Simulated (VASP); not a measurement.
AlInC4N4:

```xyz
10
Lattice="5.9277 0.0000 0.0000 0.0000 5.9277 0.0000 0.0000 0.0000 5.9277" Properties=species:S:1:pos:R:3 pbc="T T T"
Al    2.9638    2.9638    2.9638
In    0.0000    0.0000    0.0000
C     1.1553    1.1553    1.1553
C     1.1553    4.7724    4.7724
C     4.7724    1.1553    4.7724
C     4.7724    4.7724    1.1553
N     1.8308    1.8308    1.8308
N     1.8308    4.0969    4.0969
N     4.0969    1.8308    4.0969
N     4.0969    4.0969    1.8308
```

- Program: VASP 6.6.1
- Task: relaxation of cell and atoms
- Functional: PBE
- Potentials or basis: VASP PAW PBE potentials, release 64 (Al, In_d, C, N)
- Cutoff: 600 eV
- k mesh: 4 × 4 × 4
- Occupations: gaussian, width 0.1 eV
- Spin: no spin polarisation

At the start: pressure 4.3 GPa; volume 20.83 Å³/atom.

Where does the relaxation end?

Over 16 steps the energy falls by 136.5 meV/atom and the volume is 21.44 Å³/atom (+2.9 %); space group P-43m (No. 215, to 0.1 Å) before and after.

The path:
| step | energy change (eV) | largest force (eV/Å) | pressure (GPa) | volume (Å³) |
| --- | --- | --- | --- | --- |
| 1 | 0.0000 | 3.6984 | 4.27 | 208.28 |
| 2 | 2.0875 | 10.2283 | -10.30 | 225.46 |
| 3 | -0.4118 | 4.8134 | -1.61 | 212.74 |
| 4 | -1.1404 | 2.4172 | -2.40 | 217.35 |
| 5 | -1.3198 | 0.7088 | -2.34 | 221.22 |
| 6 | -1.3178 | 1.5164 | 0.18 | 217.79 |
| 7 | -1.3401 | 0.4273 | -1.13 | 219.52 |
| 8 | -1.3550 | 0.2539 | -0.74 | 217.58 |
| 9 | -1.3629 | 0.1440 | -0.21 | 215.17 |
| 10 | -1.3630 | 0.1706 | -0.14 | 214.81 |
| 11 | -1.3632 | 0.2526 | 0.25 | 214.37 |
| 12 | -1.3636 | 0.1364 | 0.08 | 214.57 |
| 13 | -1.3644 | 0.0620 | 0.11 | 214.42 |
| 14 | -1.3646 | 0.0467 | 0.15 | 214.24 |
| 15 | -1.3646 | 0.0442 | 0.14 | 214.26 |
| 16 | -1.3648 | 0.0376 | 0.15 | 214.41 |

Final structure:
```cif
data_structure
_symmetry_space_group_name_H-M 'P 1'
_symmetry_Int_Tables_number 1
_cell_length_a 5.9853
_cell_length_b 5.9853
_cell_length_c 5.9853
_cell_angle_alpha 90.000
_cell_angle_beta 90.000
_cell_angle_gamma 90.000
_cell_volume 214.41
loop_
_atom_site_label
_atom_site_type_symbol
_atom_site_fract_x
_atom_site_fract_y
_atom_site_fract_z
_atom_site_occupancy
Al1 Al 0.50000 0.50000 0.50000 1
In1 In 0.00000 0.00000 0.00000 1
C1 C 0.20825 0.20825 0.20825 1
C2 C 0.20825 0.79175 0.79175 1
C3 C 0.79175 0.20825 0.79175 1
C4 C 0.79175 0.79175 0.20825 1
N1 N 0.32282 0.32282 0.32282 1
N2 N 0.32282 0.67718 0.67718 1
N3 N 0.67718 0.32282 0.67718 1
N4 N 0.67718 0.67718 0.32282 1
```

The PBE cell relaxation behind this (10 atoms in its input) took 6.3 min (wall time) on one MPI rank of AMD EPYC 9R45 (Zen 5). Launch command: `mpirun -np 1 vasp_std > vasp.out`. The host was shared with other jobs, which can slow a run.
